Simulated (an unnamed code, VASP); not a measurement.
## NaS6: VASP beside the unnamed code

The input INCAR:

```
SYSTEM = NaS6
PREC = Accurate
ENCUT = 600
EDIFF = 1E-7
ISMEAR = 0
SIGMA = 0.1
LREAL = .FALSE.
LASPH = .TRUE.
NELM = 60
ALGO = Normal
ISIF = 3
LWAVE = .FALSE.
LCHARG = .FALSE.
GGA = PE
IBRION = 2
NSW = 100
EDIFFG = -0.01
```

Contents of KPOINTS:

```
Automatic mesh
0
G
  6 6 8
  0 0 0
```

Contents of POSCAR:

```
NaS6
1.0
    6.9451968822      0.0000000000      0.0000000000
   -3.4725984411      6.0147169343      0.0000000000
    0.0000000000      0.0000000000      4.5476154845
Na S
1 6
Direct
    0.0000000000      0.0000000000      0.0000000000
    0.8186858704      0.6373717407      0.5000000000
    0.3626282593      0.1813141296      0.5000000000
    0.8186858704      0.1813141296      0.5000000000
    0.1813141296      0.3626282593      0.5000000000
    0.6373717407      0.8186858704      0.5000000000
    0.1813141296      0.8186858704      0.5000000000
```

Input for the unnamed code:

```yaml
crystal:
  lattice:
    - [6.9451968822, 0.0, 0.0]
    - [-3.4725984411, 6.0147169343, 0.0]
    - [0.0, 0.0, 4.5476154845]
  atoms:
    - { symbol: Na, position: [0.0, 0.0, 0.0] }
    - { symbol: S, position: [0.8186858704, 0.6373717407, 0.5] }
    - { symbol: S, position: [0.3626282593, 0.1813141296, 0.5] }
    - { symbol: S, position: [0.8186858704, 0.1813141296, 0.5] }
    - { symbol: S, position: [0.1813141296, 0.3626282593, 0.5] }
    - { symbol: S, position: [0.6373717407, 0.8186858704, 0.5] }
    - { symbol: S, position: [0.1813141296, 0.8186858704, 0.5] }
basis:
  ecutwfc: 420
kpoints:
  mp_grid: { grid: [6, 6, 8] }
hamiltonian:
  xc: pbe
scf:
  occupations: { method: gaussian, width: 0.1 }
output:
  forces: true
  stress: true
  eigenvalues: true
relax:
  adjacent_minimum: "off"
  f_tol: 0.01
  max_steps: 80
  cell: { stress_tol: 0.05 }
```

Alike in both runs: task relaxation of cell and atoms; functional PBE; k mesh 6 × 6 × 8; occupations gaussian, width 0.1 eV; no spin polarisation.

|  | VASP | unnamed code |
| --- | --- | --- |
| version | VASP 6.6.1 | unnamed code |
| potentials or method | VASP PAW PBE potentials, release 64 (Na_pv, S) | scalar-relativistic, plane waves, PAW |
| plane-wave cutoff (eV) | 600 | 420 |
| valence electrons in the cell | 43 | 45 |

```csv
,VASP,unnamed code,unnamed code less VASP
"gap on the k mesh at the Fermi level, each at its own relaxed structure (eV)",none,none,-
relaxed volume (Å³/atom),27.13,27.01,-0.119
relaxed length of the cell vector where the two differ most in proportion (Å),4.440,4.423,-0.0168
```

A gap of «none» marks a metal or a gap that the smearing closes. VASP's potentials hold 43 valence electrons a cell and the unnamed code's 45, so a difference there can come from the potentials and not from the codes.

Run times:

- unnamed code: 110 s of wall time on 1 thread of an AMD EPYC (Zen 3), started by `dft run input.yaml --threads 1 --pin off --max-ram 2560MiB --backend cpu --events-out ev --progress --plain --runs-dir out`.

Each run was timed once on a shared host, so it is rough. The unnamed code's time covers its whole relaxation, of 5 steps. The unnamed code was a development build.
